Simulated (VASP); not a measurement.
# HC16 (a cell with a defect) in VASP: further runs

HC16 (a cell with a defect) is run at these levels: PBE; tasks: single point.

Everything below comes from runs of VASP 6.6.1. Logs are shortened: lines on timing, memory, paths and dates and some standing lists are left out, and cuts for length are marked.

### 1 The cell of the first run

The cell holds a defect, 17 atoms: a = 5.049 Å, b = 5.049 Å, c = 5.049 Å, α = 60.00°, β = 60.00°, γ = 60.00°.

### 2 Single point, PBE

INCAR

```
SYSTEM = HC16
  PREC = Accurate
  ENCUT = 520
  EDIFF = 1E-6
  ISMEAR = 0
  SIGMA = 0.05
  LREAL = .FALSE.
  LASPH = .TRUE.
  NELM = 120
  ALGO = Normal
  ISIF = 2
  LWAVE = .FALSE.
  LCHARG = .FALSE.
  GGA = PE
  NELECT = 64.0
  NBANDS = 46
  GGA_COMPAT = .FALSE.
```

KPOINTS

```
Automatic mesh
0
G
  3 3 3
  0 0 0
```

POSCAR

```
HC16
1.0
    0.0000000000      3.5700000000      3.5700000000
    3.5700000000      0.0000000000      3.5700000000
    3.5700000000      3.5700000000      0.0000000000
C H
16 1
Direct
   -0.0079663866      0.0019478992     -0.0019100840
    0.1151480392      0.1258007003      0.1250878151
   -0.0109169468      0.0030981793      0.4982211485
    0.1099375350      0.1317761905      0.6225126050
   -0.0064473389      0.5004515406     -0.0036291317
    0.1114651261      0.6302712885      0.1242284314
   -0.0116659664      0.5064261905      0.4981883754
    0.1144082633      0.6291295518      0.6225558824
    0.4895105042     -0.0086429972     -0.0005124650
    0.6262648459      0.0981864146      0.1350273109
    0.4833700280      0.0105011204      0.4982873950
    0.6155556022      0.1277606443      0.6214794118
    0.4772082633      0.5340222689     -0.0083354342
    0.6201134454      0.6217218487      0.1243226891
    0.4879382353      0.5044799720      0.4969558824
    0.6139725490      0.6408787115      0.6125140056
    0.5517385154      0.3160847339      0.9109847339
```

Potentials or basis: VASP PAW PBE potentials, release 64 (C, H).

The run is started by

```
$ cat potpaw_PBE.64/C/POTCAR potpaw_PBE.64/H/POTCAR > POTCAR
$ mpirun -np 1 vasp_std > vasp.out
```

OUTCAR:

```text
SYSTEM = HC16
   PREC = Accurate
   ENCUT = 520
   EDIFF = 1E-6
   ISMEAR = 0
   LREAL = .FALSE.
   LASPH = .TRUE.
   NELM = 120
   ISIF = 2
   GGA = PE
   NELECT = 64.0

 ion  position               nearest neighbor table
   1  0.992  0.002  0.998-  10 1.51   6 1.53   2 1.54   4 1.55
   2  0.115  0.126  0.125-   3 1.54   1 1.54   9 1.54   5 1.54
   3  0.989  0.003  0.498-   2 1.54  12 1.54   4 1.54   8 1.54
   4  0.110  0.132  0.623-  11 1.54   3 1.54   7 1.54   1 1.55
   5  0.994  0.500  0.996-  14 1.54   8 1.54   2 1.54   6 1.55
   6  0.111  0.630  0.124-  13 1.51   1 1.53   7 1.54   5 1.55
   7  0.988  0.506  0.498-   8 1.54   6 1.54  16 1.54   4 1.54
   8  0.114  0.629  0.623-   7 1.54  15 1.54   5 1.54   3 1.54
   9  0.490  0.991  0.999-  14 1.52   2 1.54  12 1.56  10 1.57
  10  0.626  0.098  0.135-  17 1.18  11 1.50   1 1.51   9 1.57  13 1.80
  11  0.483  0.011  0.498-  10 1.50  16 1.52  12 1.54   4 1.54
  12  0.616  0.128  0.621-  11 1.54   3 1.54  15 1.55   9 1.56
  13  0.477  0.534  0.992-  17 1.18  14 1.50   6 1.51  16 1.57  10 1.80
  14  0.620  0.622  0.124-  13 1.50   9 1.52  15 1.54   5 1.54
  15  0.488  0.504  0.497-  14 1.54   8 1.54  12 1.55  16 1.56
  16  0.614  0.641  0.613-  11 1.52   7 1.54  15 1.56  13 1.57
  17  0.552  0.316  0.911-  10 1.18  13 1.18

  LATTYP: Found a face centered cubic cell.
 ALAT       =     7.1400000000

  Lattice vectors:

 A1 = (   0.0000000000,   3.5700000000,   3.5700000000)
 A2 = (   3.5700000000,   0.0000000000,   3.5700000000)
 A3 = (   3.5700000000,   3.5700000000,   0.0000000000)

Analysis of symmetry for initial positions (statically):
=====================================================================
 Subroutine PRICEL returns:
 Original cell was already a primitive cell.

 Routine SETGRP: Setting up the symmetry group for a
 face centered cubic supercell.

 Subroutine GETGRP returns: Found  1 space group operations
 (whereof  1 operations were pure point group operations)
 out of a pool of 48 trial point group operations.

The static configuration has the point symmetry C_1 .

Analysis of symmetry for dynamics (positions and initial velocities):
=====================================================================
 Subroutine PRICEL returns:
 Original cell was already a primitive cell.

 Routine SETGRP: Setting up the symmetry group for a
 face centered cubic supercell.

 Subroutine GETGRP returns: Found  1 space group operations
 (whereof  1 operations were pure point group operations)
 out of a pool of 48 trial point group operations.

The dynamic configuration has the point symmetry C_1 .

 Subroutine INISYM returns: Found  1 space group operations
[... 124 lines left out ...]
   POTIM  = 0.5000    time-step for ionic-motion
   TEBEG  =    0.0;   TEEND  =   0.0 temperature during run
   PSTRESS=    0.0 pullay stress
   NELECT =      64.0000    total number of electrons
   NUPDOWN=      -1.0000    fix difference up-down
   EMIN   =  10.00;   EMAX   =-10.00  energy-range for DOS
   EFERMI =   0.00;   METHOD = LEGACY
   ISMEAR =     0;   SIGMA  =   0.05  broadening in eV -4-tet -1-fermi 0-gaus
   EFERMI_NEDOS =   21; number of points for ismear=-14 and -15
   IALGO  =     38    algorithm
   IMIX   =      4    mixing-type and parameters
     AMIX     =   0.40;   BMIX     =  1.00
     AMIX_MAG =   1.60;   BMIX_MAG =  1.00
  volume/ion in A,a.u.               =       5.35        36.12
  Fermi-wavevector in a.u.,A,eV,Ry     =   1.455872  2.751200 28.838420  2.119564
  Thomas-Fermi vector in A             =   2.572856
   LORBIT       =      0    0 simple, 1 ext, 2 COOP (PROOUT), +10 PAW based schemes
   GGA     = PE    functional components
   LHFCALC =     F    Hartree Fock is set to
   AEXX    =    0.0000 exact exchange contribution
   IVDW    =     0    specifies the selected vdW correction
   LEPSILON=     F    determine dielectric tensor
   LRPA    =     F    only Hartree local field effects (RPA)
 non-spin polarized calculation
 Gauss-broadening in eV      SIGMA  =   0.05
  energy-cutoff  :      520.00
  volume of cell :       91.00
 maximum number of plane-waves:      2453
 NGX is ok and might be reduce to    40

 number of electron      64.0000000 magnetization

 Free energy of the ion-electron system (eV)
  ---------------------------------------------------
  ext. energy  EPLUGINS =         0.00000000
  ---------------------------------------------------
  free energy    TOTEN  =      -155.22194490 eV

  energy without entropy =     -155.22194490  energy(sigma->0) =     -155.22194490

 E-fermi :  10.1278     XC(G=0): -13.2420

 val. band max:        9.8915199029   @ k =   0.0000   0.0000   0.0000
 cond. band min:      12.4699951884   @ k =   0.0000   0.0000   0.0000
 fundamental gap:      2.5784752854
 Fermi energy:        10.1277870117

 k-point     1 :       0.0000    0.0000    0.0000
  band No.  band energies     occupation
      1     -11.9896      2.00000
      2      -6.9380      2.00000
      3      -6.0153      2.00000
      4      -5.9369      2.00000
      5      -5.8843      2.00000
      6      -4.7862      2.00000
[... 647 lines left out ...]
     43      19.1513      0.00000
     44      19.4710      0.00000
 [bands above 44 left out]

------------------------ aborting loop because EDIFF is reached ----------------------------------------

  FORCE on cell =-STRESS in cart. coord.  units (eV):
  Direction    XX          YY          ZZ          XY          YZ          ZX
  --------------------------------------------------------------------------------------
  -------------------------------------------------------------------------------------
  Total       -5.8456938     -5.8448017     -5.5867585     -2.0890883     -2.5969920      2.5967284
  in kB     -102.9228975   -102.9071901    -98.3639227    -36.7817789    -45.7242463     45.7196042
  external PRESSURE =    -101.3980034 kB  Pullay stress =       0.0000000 kB

 VOLUME and BASIS-vectors are now :
 -----------------------------------------------------------------------------
  energy-cutoff  :      520.00
  volume of cell :       91.00
      direct lattice vectors                 reciprocal lattice vectors
     0.000000000  3.570000000  3.570000000    -0.140056022  0.140056022  0.140056022
     3.570000000  0.000000000  3.570000000     0.140056022 -0.140056022  0.140056022
     3.570000000  3.570000000  0.000000000     0.140056022  0.140056022 -0.140056022

 POSITION                                       TOTAL-FORCE (eV/Angst)
 -----------------------------------------------------------------------------------
      3.57014      7.10474      3.54851        -0.000499      0.002618      0.007215
      0.89567      0.85764      0.86019         0.000091     -0.000574      0.001980
      1.78971      5.30968      3.54209         0.001478      0.001238     -0.000985
      2.69281      2.61485      0.86292         0.000974      0.000608     -0.000089
      5.34366      7.10403      5.33360         0.001729      0.001488     -0.000749
      2.69356      0.84143      2.64800         0.002595     -0.003283     -0.009223
[... 9 lines left out ...]
      4.47461      4.37856      4.47982        -0.004549      0.000764     -0.002422
      4.38064      5.22192      3.09813        -0.013751     -0.016330      0.001379
 -----------------------------------------------------------------------------------
    total drift:                                0.000106      0.000046      0.000167

  FREE ENERGIE OF THE ION-ELECTRON SYSTEM (eV)
  ---------------------------------------------------
  free  energy   TOTEN  =      -155.2219448977 eV

  energy  without entropy=     -155.2219448977  energy(sigma->0) =     -155.22194490
```

OSZICAR:

```text
N       E                     dE             d eps       ncg     rms          rms(c)
DAV:   1     0.168744219108E+03    0.16874E+03   -0.34185E+04  1288   0.137E+03
DAV:   2    -0.146281837099E+03   -0.31503E+03   -0.29676E+03  1634   0.262E+02
DAV:   3    -0.159537421355E+03   -0.13256E+02   -0.13142E+02  1672   0.505E+01
DAV:   4    -0.159725408794E+03   -0.18799E+00   -0.18740E+00  1704   0.625E+00
DAV:   5    -0.159729770925E+03   -0.43621E-02   -0.43590E-02  1636   0.851E-01    0.158E+01
DAV:   6    -0.156438669870E+03    0.32911E+01   -0.22601E+00  1544   0.696E+00    0.939E+00
DAV:   7    -0.155212749696E+03    0.12259E+01   -0.31356E+00  1580   0.794E+00    0.218E+00
DAV:   8    -0.155219637675E+03   -0.68880E-02   -0.12657E-01  1642   0.187E+00    0.611E-01
DAV:   9    -0.155221926183E+03   -0.22885E-02   -0.13447E-02  1656   0.556E-01    0.109E-01
DAV:  10    -0.155221850631E+03    0.75552E-04   -0.62701E-04  1626   0.148E-01    0.616E-02
DAV:  11    -0.155221927100E+03   -0.76469E-04   -0.30145E-04  1672   0.940E-02    0.210E-02
DAV:  12    -0.155221939120E+03   -0.12019E-04   -0.33849E-05  1632   0.281E-02    0.101E-02
DAV:  13    -0.155221944959E+03   -0.58389E-05   -0.73166E-06  1544   0.147E-02    0.434E-03
DAV:  14    -0.155221944898E+03    0.60892E-07   -0.11067E-06   928   0.538E-03
   1 F= -.15522194E+03 E0= -.15522194E+03  d E =-.209764E-12
```

stdout:

```text
POSCAR found type information on POSCAR C H
 POSCAR found :  2 types and      17 ions
 scaLAPACK will be used
 -----------------------------------------------------------------------------
|                                                                             |
|                                                                             |
|     You have a (more or less) 'large supercell' and for larger cells it     |
|     might be more efficient to use real-space projection operators.         |
|     Therefore, try LREAL= Auto in the INCAR file.                           |
|     Mind: For very accurate calculation, you might also keep the            |
|     reciprocal projection scheme (i.e. LREAL=.FALSE.).                      |
|                                                                             |
 -----------------------------------------------------------------------------

 LDA part: xc-table for (Slater+PW92), standard interpolation
 POSCAR, INCAR and KPOINTS ok, starting setup
 FFT: planning ... GRIDC
 FFT: planning ... GRID_SOFT
 FFT: planning ... GRID
 WAVECAR not read
 entering main loop
 the old and the new charge density differ
 old charge density:    65.00000 new   64.00000
    0.158E+01
```

Run time: 80 s. Hardware: 1 thread of Intel Xeon 8481C, shared host; peak memory 0.25 GiB.

What came out:

| Item | Value |
| --- | --- |
| Free energy | -155.2219 eV |
| Largest force | 0.021 eV/Å |

Forces in eV/Å, atoms in the order of the input:
```
C    0.000  0.003  0.007
C    0.000 -0.001  0.002
C    0.001  0.001 -0.001
C    0.001  0.001  0.000
C    0.002  0.001 -0.001
C    0.003 -0.003 -0.009
C    0.000  0.001 -0.001
C    0.000  0.000  0.001
C   -0.001 -0.004  0.000
C    0.011  0.001  0.003
C    0.009 -0.004  0.002
C    0.003  0.001 -0.001
C   -0.004  0.010  0.001
C   -0.004  0.007 -0.001
C   -0.001  0.001  0.000
C   -0.005  0.001 -0.002
H   -0.014 -0.016  0.001
```

Levels at points of the mesh, in eV from the Fermi level:
| k point | band 29 | band 30 | band 31 | band 32 | band 33 | band 34 | band 35 | band 36 |
| --- | --- | --- | --- | --- | --- | --- | --- | --- |
| (0.00, 0.00, 0.00) | -2.85 | -0.52 | -0.39 | -0.24 | 2.34 | 3.11 | 4.05 | 4.27 |

Caveat: the k points lie up to 0.51 Å⁻¹ apart; the cell carries a net charge on a neutralising background, which shifts energy and pressure; the cell is charged against a uniform background, so pressure and absolute levels hang on convention.

(Continued in part 2 of 2.)
